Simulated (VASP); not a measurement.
# MoS2 in VASP: notebook

MoS2 is run at these levels: PBE+D3(BJ), LDA, PBE; tasks: single point.

All numbers are computed with VASP 6.6.1; they aren't measurements. Logs are shortened: lines on timing, memory, paths and dates and some standing lists are left out, and cuts for length are marked.

### 1 The cell of the first run

The cell holds a slab with vacuum, 9 atoms: a = 3.169 Å, b = 3.169 Å, c = 54.709 Å, α = 90.00°, β = 90.00°, γ = 120.00°.

### 2 Single point, PBE+D3(BJ)

Input file INCAR:

```
PREC = Accurate
ENCUT = 400
EDIFF = 1E-6
ISMEAR = 0
SIGMA = 0.02
LREAL = F
LASPH = T
NELM = 120
ALGO = Normal
ISIF = 2
LWAVE = F
LCHARG = F
LDIPOL = T
IDIPOL = 3
DIPOL = 0.5 0.5 0.465
GGA = PE
IVDW = 12
NBANDS = 49
GGA_COMPAT = F
NELMDL = -8
```

Input file KPOINTS:

```
Automatic mesh
0
Gamma
  12 12 1
```

Input file POSCAR:

```
MoS2
1.0
    3.1690000002      0.0000000000      0.0000000000
   -1.5845000001      2.7444345048      0.0000000000
    0.0000000000      0.0000000000     54.7085920048
S Mo
6 3
Direct
    0.3333333333      0.6666666667      0.3262531176
    0.3333333333      0.6666666667      0.3833222164
    0.6666666667      0.3333333333      0.4367643572
    0.6666666667      0.3333333333      0.4937767175
    0.3333333333      0.6666666667      0.5472188583
    0.3333333333      0.6666666667      0.6042879571
    0.6666666667      0.3333333333      0.3548025951
    0.3333333333      0.6666666667      0.4652705374
    0.6666666667      0.3333333333      0.5757384796
```

Potentials or basis: VASP PAW PBE potentials, release 64 (S, Mo_sv).

Run with:

```sh
> cat potpaw_PBE.64/S/POTCAR potpaw_PBE.64/Mo_sv/POTCAR > POTCAR
> mpirun -np 1 vasp_std > vasp.out
```

OUTCAR:

```text
PREC = Accurate
   ENCUT = 400
   EDIFF = 1E-6
   ISMEAR = 0
   LREAL = F
   LASPH = T
   NELM = 120
   ISIF = 2
   GGA = PE
   IVDW = 12
   NELMDL = -8
 IVDW          = 12

 ion  position               nearest neighbor table
   1  0.333  0.667  0.326-   7 2.41   7 2.41   7 2.41
   2  0.333  0.667  0.383-   7 2.40   7 2.40   7 2.40
   3  0.667  0.333  0.437-   8 2.40   8 2.40   8 2.40
   4  0.667  0.333  0.494-   8 2.40   8 2.40   8 2.40
   5  0.333  0.667  0.547-   9 2.40   9 2.40   9 2.40
   6  0.333  0.667  0.604-   9 2.41   9 2.41   9 2.41
   7  0.667  0.333  0.355-   2 2.40   2 2.40   2 2.40   1 2.41   1 2.41   1 2.41
   8  0.333  0.667  0.465-   4 2.40   4 2.40   4 2.40   3 2.40   3 2.40   3 2.40
   9  0.667  0.333  0.576-   5 2.40   5 2.40   5 2.40   6 2.41   6 2.41   6 2.41

  LATTYP: Found a hexagonal cell.
 ALAT       =     3.1690000002
 C/A-ratio  =    17.2636768701

  Lattice vectors:

 A1 = (   3.1690000002,   0.0000000000,   0.0000000000)
 A2 = (  -1.5845000001,   2.7444345048,   0.0000000000)
 A3 = (   0.0000000000,   0.0000000000,  54.7085920048)

Analysis of symmetry for initial positions (statically):
=====================================================================
 Subroutine PRICEL returns:
 Original cell was already a primitive cell.

 Routine SETGRP: Setting up the symmetry group for a
 hexagonal supercell.

 Subroutine GETGRP returns: Found 12 space group operations
 (whereof  6 operations were pure point group operations)
 out of a pool of 24 trial point group operations.

The static configuration has the point symmetry C_3v.
 The point group associated with its full space group is D_3h.

Analysis of symmetry for dynamics (positions and initial velocities):
=====================================================================
 Subroutine PRICEL returns:
 Original cell was already a primitive cell.

 Routine SETGRP: Setting up the symmetry group for a
 hexagonal supercell.

 Subroutine GETGRP returns: Found 12 space group operations
 (whereof  6 operations were pure point group operations)
 out of a pool of 24 trial point group operations.

The dynamic configuration has the point symmetry C_3v.
 The point group associated with its full space group is D_3h.

 Subroutine INISYM returns: Found 12 space group operations
 (whereof  6 operations are pure point group operations),
 and found     1 'primitive' translations

----------------------------------------------------------------------------------------

                                     Primitive cell

  volume of cell :     475.8068

  direct lattice vectors                    reciprocal lattice vectors
     3.169000000  0.000000000  0.000000000     0.315556958  0.182186895  0.000000000
    -1.584500000  2.744434505  0.000000000     0.000000000  0.364373789  0.000000000
     0.000000000  0.000000000 54.708592005     0.000000000  0.000000000  0.018278665

  length of vectors
     3.169000000  3.169000000 54.708592005     0.364373789  0.364373789  0.018278665

  position of ions in fractional coordinates (direct lattice)
     0.333333333  0.666666667  0.326253118
     0.333333333  0.666666667  0.383322216
     0.666666667  0.333333333  0.436764357
     0.666666667  0.333333333  0.493776717
     0.333333333  0.666666667  0.547218858
     0.333333333  0.666666667  0.604287957
     0.666666667  0.333333333  0.354802595
     0.333333333  0.666666667  0.465270537
     0.666666667  0.333333333  0.575738480

  ion indices of the primitive-cell ions
   primitive index   ion index
                 1           1
                 2           2
                 3           3
                 4           4
                 5           5
                 6           6
                 7           7
                 8           8
                 9           9

----------------------------------------------------------------------------------------

 KPOINTS: Automatic mesh

Automatic generation of k-mesh.
 Grid dimensions read from file:
 generate k-points for:   12   12    1

 Generating k-lattice:

  Cartesian coordinates                     Fractional coordinates (reciprocal lattice)
     0.026296413  0.015182241  0.000000000     0.083333333  0.000000000  0.000000000
     0.000000000  0.030364482  0.000000000     0.000000000  0.083333333  0.000000000
     0.000000000  0.000000000  0.018278665     0.000000000  0.000000000  1.000000000

  Length of vectors
     0.030364482  0.030364482  0.018278665

  Shift w.r.t. Gamma in fractional coordinates (k-lattice)
     0.000000000  0.000000000  0.000000000

 Subroutine IBZKPT returns following result:
 ===========================================

 Found     19 irreducible k-points:

 Following reciprocal coordinates:
            Coordinates               Weight
  0.000000  0.000000  0.000000      1.000000
  0.083333  0.000000  0.000000      6.000000
  0.166667  0.000000  0.000000      6.000000
  0.250000 -0.000000  0.000000      6.000000
  0.333333  0.000000  0.000000      6.000000
  0.416667  0.000000  0.000000      6.000000
[... 11 lines left out ...]
  0.333333  0.250000  0.000000     12.000000
  0.333333  0.333333  0.000000      2.000000
   k-points           NKPTS =     19   k-points in BZ     NKDIM =     19   number of bands    NBANDS=     49
   number of dos      NEDOS =    301   number of ions     NIONS =      9
   total plane-waves  NPLWV = 207360
   dimension x,y,z NGX =    24 NGY =   24 NGZ =  360
   dimension x,y,z NGXF=    48 NGYF=   48 NGZF=  720
   ions per type =               6   3
   NGX,Y,Z   is equivalent  to a cutoff of  12.59, 12.59, 10.94 a.u.
   NGXF,Y,Z  is equivalent  to a cutoff of  25.18, 25.18, 21.88 a.u.
 SYSTEM =  unknown system
   PREC   = accura    normal or accurate (medium, high low for compatibility)
   ISTART =      0    job   : 0-new  1-cont  2-samecut
   ICHARG =      2    charge: 1-file 2-atom 10-const
   ISPIN  =      1    spin polarized calculation?
   LNONCOLLINEAR =      F non collinear calculations
   LSORBIT =      F    spin-orbit coupling
   LASPH  =      T    aspherical Exc in radial PAW
   ENCUT  =  400.0 eV  29.40 Ry    5.42 a.u.   5.17  5.17 89.22*2*pi/ulx,y,z
   NELM   =    120;   NELMIN=  2; NELMDL= -8     # of ELM steps
   EDIFF  = 0.1E-05   stopping-criterion for ELM
   LREAL  =      F    real-space projection
   EDIFFG = 0.1E-04   stopping-criterion for IOM
   NSW    =      0    number of steps for IOM
   IBRION =     -1    ionic relax: 0-MD 1-quasi-New 2-CG
   NFREE  =      0    steps in history (QN), initial steepest desc. (CG)
   ISIF   =      2    stress and relaxation
   ISYM   =      2    0-nonsym 1-usesym 2-fastsym
   POTIM  = 0.5000    time-step for ionic-motion
   TEBEG  =    0.0;   TEEND  =   0.0 temperature during run
   PSTRESS=    0.0 pullay stress
   NELECT =      78.0000    total number of electrons
   NUPDOWN=      -1.0000    fix difference up-down
   EMIN   =  10.00;   EMAX   =-10.00  energy-range for DOS
   EFERMI =   0.00;   METHOD = LEGACY
   ISMEAR =     0;   SIGMA  =   0.02  broadening in eV -4-tet -1-fermi 0-gaus
   EFERMI_NEDOS =   21; number of points for ismear=-14 and -15
   IALGO  =     38    algorithm
   IMIX   =      4    mixing-type and parameters
     AMIX     =   0.40;   BMIX     =  1.00
     AMIX_MAG =   1.60;   BMIX_MAG =  1.00
  volume/ion in A,a.u.               =      52.87       356.77
  Fermi-wavevector in a.u.,A,eV,Ry     =   0.895976  1.693148 10.922378  0.802772
  Thomas-Fermi vector in A             =   2.018376
   LORBIT       =      0    0 simple, 1 ext, 2 COOP (PROOUT), +10 PAW based schemes
   GGA     = PE    functional components
   LHFCALC =     F    Hartree Fock is set to
   AEXX    =    0.0000 exact exchange contribution
   IVDW    =    12    specifies the selected vdW correction
   LEPSILON=     F    determine dielectric tensor
   LRPA    =     F    only Hartree local field effects (RPA)
 non-spin polarized calculation
 Gauss-broadening in eV      SIGMA  =   0.02
  energy-cutoff  :      400.00
  volume of cell :      475.81
 maximum number of plane-waves:      8695
 NGX is ok and might be reduce to    24

 dipolmoment           0.000000      0.000000      0.000005 electrons x Angstroem

 number of electron      77.9999999 magnetization

 dipolmoment           0.000000      0.000000     -0.000001 electrons x Angstroem

 Free energy of the ion-electron system (eV)
  ---------------------------------------------------
  ext. energy  EPLUGINS =         0.00000000
  ---------------------------------------------------
  free energy    TOTEN  =       -65.41067594 eV

  energy without entropy =      -65.41067594  energy(sigma->0) =      -65.41067594

 E-fermi :  -0.8194     XC(G=0):  -3.8543

 val. band max:       -0.9582641510   @ k =   0.0000   0.0000   0.0000
 cond. band min:       0.0425083513   @ k =   0.1667   0.1667   0.0000
 fundamental gap:      1.0007725023
 Fermi energy:        -0.8193948983

 k-point     1 :       0.0000    0.0000    0.0000
  band No.  band energies     occupation
      1     -62.4504      2.00000
      2     -62.4481      2.00000
      3     -62.4481      2.00000
      4     -36.6038      2.00000
      5     -36.6013      2.00000
      6     -36.6012      2.00000
[... 41 lines left out ...]
     48       1.4358      0.00000
     49       1.4964      0.00000

 k-point     2 :       0.0833    0.0000    0.0000
  band No.  band energies     occupation
      1     -62.4478      2.00000
      2     -62.4454      2.00000
      3     -62.4454      2.00000
      4     -36.5986      2.00000
      5     -36.5961      2.00000
      6     -36.5961      2.00000
[... 41 lines left out ...]
     48       1.3583      0.00000
     49       1.4003      0.00000

 k-point     3 :       0.1667    0.0000    0.0000
  band No.  band energies     occupation
      1     -62.4405      2.00000
      2     -62.4381      2.00000
      3     -62.4381      2.00000
      4     -36.5843      2.00000
      5     -36.5818      2.00000
      6     -36.5817      2.00000
[... 41 lines left out ...]
     48       1.2511      0.00000
     49       1.7347      0.00000

 k-point     4 :       0.2500   -0.0000    0.0000
  band No.  band energies     occupation
      1     -62.4306      2.00000
      2     -62.4282      2.00000
      3     -62.4282      2.00000
      4     -36.5842      2.00000
      5     -36.5797      2.00000
      6     -36.5797      2.00000
[... 717 lines left out ...]
     48       1.8789      0.00000
     49       2.7981      0.00000

 k-point    18 :       0.3333    0.2500    0.0000
  band No.  band energies     occupation
      1     -62.4070      2.00000
      2     -62.4046      2.00000
      3     -62.4046      2.00000
      4     -36.7090      2.00000
      5     -36.7043      2.00000
      6     -36.7043      2.00000
[... 41 lines left out ...]
     48       1.9403      0.00000
     49       2.9855      0.00000

 k-point    19 :       0.3333    0.3333    0.0000
  band No.  band energies     occupation
      1     -62.4056      2.00000
      2     -62.4033      2.00000
      3     -62.4033      2.00000
      4     -36.6798      2.00000
      5     -36.6752      2.00000
      6     -36.6751      2.00000
[... 41 lines left out ...]
     48       1.9725      0.00000
     49       3.3069      0.00000

------------------------ aborting loop because EDIFF is reached ----------------------------------------

 vacuum level on the upper side and lower side of the slab       (xc-potential included)        -0.077        -0.077

 Edisp (eV)   -3.52477

 E8    (eV) :    -1.4551

  FORCE on cell =-STRESS in cart. coord.  units (eV):
  Direction    XX          YY          ZZ          XY          YZ          ZX
  --------------------------------------------------------------------------------------
  -------------------------------------------------------------------------------------
  Total      -1.95313    -1.95313    -0.46591     0.00000     0.00000     0.00000
  in kB      -6.57674    -6.57674    -1.56885     0.00000     0.00000     0.00000
  external pressure =       -4.91 kB  Pullay stress =        0.00 kB

 VOLUME and BASIS-vectors are now :
 -----------------------------------------------------------------------------
  energy-cutoff  :      400.00
  volume of cell :      475.81
      direct lattice vectors                 reciprocal lattice vectors
     3.169000000  0.000000000  0.000000000     0.315556958  0.182186895  0.000000000
    -1.584500000  2.744434505  0.000000000     0.000000000  0.364373789  0.000000000
     0.000000000  0.000000000 54.708592005     0.000000000  0.000000000  0.018278665

 POSITION                                       TOTAL-FORCE (eV/Angst)
 -----------------------------------------------------------------------------------
     -0.00000      1.82962     17.84885        -0.000000     -0.000000      0.011531
     -0.00000      1.82962     20.97102         0.000000      0.000000     -0.012063
      1.58450      0.91481     23.89476        -0.000000      0.000000      0.012602
      1.58450      0.91481     27.01383        -0.000000      0.000000     -0.012602
     -0.00000      1.82962     29.93757         0.000000     -0.000000      0.012063
     -0.00000      1.82962     33.05974        -0.000000     -0.000000     -0.011531
      1.58450      0.91481     19.41075        -0.000000     -0.000000     -0.000635
     -0.00000      1.82962     25.45430         0.000000      0.000000     -0.000000
      1.58450      0.91481     31.49784        -0.000000     -0.000000      0.000635
 -----------------------------------------------------------------------------------
    total drift:                               -0.000000      0.000000     -0.000048

  FREE ENERGIE OF THE ION-ELECTRON SYSTEM (eV)
  ---------------------------------------------------
  free  energy   TOTEN  =       -68.9354474482 eV

  energy  without entropy=      -68.9354474482  energy(sigma->0) =      -68.93544745

 vacuum level on the upper side and lower side of the slab         4.217         4.217
```

Run time: 17 min. Hardware: 1 thread of Oxide Virtual Turin-like, shared host; peak memory 0.53 GiB.

Results:

* Free energy: -68.9354 eV
* Largest force: 0.013 eV/Å
* Band gap on the k mesh: 1.00 eV (least direct gap 1.66 eV)
* Dispersion energy per atom: -0.392 eV

Forces in eV/Å, atoms in the order of the input:
```
S    0.000  0.000  0.012
S    0.000  0.000 -0.012
S    0.000  0.000  0.013
S    0.000  0.000 -0.013
S    0.000  0.000  0.012
S    0.000  0.000 -0.012
Mo   0.000  0.000 -0.001
Mo   0.000  0.000  0.000
Mo   0.000  0.000  0.001
```

(Continued in part 2 of 2.)
